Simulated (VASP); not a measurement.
Runs of VASP 6.6.1 on K. The structure is that of space group Pm-3m (No. 221), or close to it. The cells are those of the table. 

```csv
level,cell,k mesh,cutoff (eV),gap on the mesh (eV),pressure (GPa)
r2SCAN,"a = 4.267 Å, 1 atom",10 × 10 × 10,520,none,0.1
PBEsol,"a = 4.400 Å, 1 atom",10 × 10 × 10,520,none,(a)
PBEsol,"a = 4.255 Å, 1 atom",10 × 10 × 10,520,none,-0.1
PBEsol,"a = 4.310 Å, 1 atom",4 × 4 × 4,500,none,-0.2
PBEsol,"a = 4.259, b = 4.194, c = 4.194 Å, angles 89.9, 90.0, 90.1°, 1 atom",10 × 10 × 10,520,none,0.0
PBEsol,"a = 4.307 Å, 1 atom",10 × 10 × 10,520,none,-0.1
PBEsol,"a = 4.359 Å, 1 atom",10 × 10 × 10,520,none,-0.2
PBEsol,"a = 4.290 Å, 1 atom",10 × 10 × 10,520,none,-0.1
```

Alike in all rows: task single point; potentials or basis VASP PAW PBE potentials, release 64 (K_sv); no spin polarisation; smearing gaussian 0.1 eV.

Fill in the values left out.

(a) -0.3.

Caveats: some runs use coarse meshes; the PAW data sets were made with another functional, which shifts forces and pressure a little.

A gap of «none» marks levels without a gap at the run's occupations.

Wall-clock times: PBEsol single point (7 runs), 4 s to 2.4 min each; r2SCAN single point, 75 s. They ran on one MPI rank of various AMD EPYC and Intel Xeon processors. Launch command: `mpirun -np 1 vasp_std > vasp.out`. The times give a sense of scale, and aren't a controlled comparison. The hosts were shared, so the times are rough.
